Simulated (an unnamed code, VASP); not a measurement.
## Te2Mo in VASP and in the unnamed code

The input INCAR:

```
PREC     = Accurate       # precision mode
ENCUT    = 600            # plane-wave cutoff, eV
EDIFF    = 1E-6           # SCF threshold, eV
ISMEAR   = -1             # smearing method
SIGMA    = 0.05           # smearing width, eV
LREAL    = False          # projectors in reciprocal space
LASPH    = True           # aspherical terms in the spheres
NELM     = 80             # most SCF steps
ALGO     = Normal         # electronic algorithm
ISIF     = 3              # what is computed and relaxed
LWAVE    = False          # write WAVECAR
LCHARG   = False          # write CHGCAR
GGA      = RE             # functional
IBRION   = 2              # ionic algorithm
NSW      = 60             # ionic steps
EDIFFG   = -0.01          # ionic threshold
```

KPOINTS

```
regular mesh
0
Gamma
  9 9 2
```

Contents of POSCAR:

```
Te2Mo
1.0
    3.5182000000      0.0000000000      0.0000000000
   -1.7591000000      3.0468505756      0.0000000000
    0.0000000000      0.0000000000     13.9736000000
Te Mo
4 2
Direct
    0.6666666667      0.3333333333      0.3790000000
    0.3333333333      0.6666666667      0.8790000000
    0.6666666667      0.3333333333      0.1210000000
    0.3333333333      0.6666666667      0.6210000000
    0.6666666667      0.3333333333      0.7500000000
    0.3333333333      0.6666666667      0.2500000000
```

The input input.yaml:

```yaml
crystal:
  lattice:
    - [3.5182, 0.0, 0.0]
    - [-1.7591, 3.0468505756, 0.0]
    - [0.0, 0.0, 13.9736]
  atoms:
    - { symbol: Te, position: [0.6666666667, 0.3333333333, 0.379] }
    - { symbol: Te, position: [0.3333333333, 0.6666666667, 0.879] }
    - { symbol: Te, position: [0.6666666667, 0.3333333333, 0.121] }
    - { symbol: Te, position: [0.3333333333, 0.6666666667, 0.621] }
    - { symbol: Mo, position: [0.6666666667, 0.3333333333, 0.75] }
    - { symbol: Mo, position: [0.3333333333, 0.6666666667, 0.25] }
hamiltonian:
  xc: revpbe
  pseudopotentials: { kind: paw }
kpoints:
  mp_grid: { grid: [9, 9, 2] }
scf:
  occupations: { method: fermi_dirac, width: 0.05 }
output:
  forces: true
  stress: true
relax:
  f_tol: 0.01
  max_steps: 40
  cell: { stress_tol: 0.05 }
```

Alike in both runs: task relaxation of cell and atoms; functional revPBE; k mesh 9 × 9 × 2; occupations fermi-dirac, width 0.05 eV; no spin polarisation.

|  | VASP | unnamed code |
| --- | --- | --- |
| version | VASP 6.6.1 | unnamed code |
| potentials or method | VASP PAW PBE potentials, release 64 (Te, Mo_sv) | unnamed-code PAW |
| plane-wave cutoff (eV) | 600 | 420 |
| valence electrons in the cell | 52 | 92 |

|  | VASP | unnamed code | unnamed code less VASP |
| --- | --- | --- | --- |
| relaxed volume (Å³/atom) | 33.49 | 36.58 | +3.095 |
| relaxed cell length with the largest relative difference (Å) | 18.098 | 19.764 | +1.6658 |

VASP's potentials were made for PBE, not for revPBE. One of these differences is far larger than is usual between the two programs; its cause wasn't traced. VASP's potentials hold 52 valence electrons a cell and the unnamed code's 92, so a difference there can come from the potentials and not from the codes.

Neither program's run includes spin-orbit coupling. Noted on VASP's run: the volume moved by over 15 %. Noted on the unnamed code's run: the volume moved by over 15 %; odd divisions of the mesh miss points on the zone boundary, where band edges often lie, so the gap on the mesh can be too wide; the plane-wave basis is chosen anew once the cell has moved, so the energies of steps on either side of that aren't comparable.

Time and hardware:

|  | VASP | unnamed code |
| --- | --- | --- |
| wall time | not given | 125 s |
| run on | 1 core | 2 threads |
| processor | Intel Xeon Platinum 8259CL (Skylake/Cascade Lake) | Arm Neoverse V1 |
| launch command | `mpirun -np 1 vasp_std > vasp.out` | `dft run input.yaml --threads 2 --pin off --max-ram 5120MiB --backend cpu --events-out ev --progress --plain --runs-dir out` |

Each run was timed once on a shared host, so it is rough. The unnamed code's time covers its whole relaxation, of 21 steps. The unnamed code was a development build. These times show the scale of the cost.
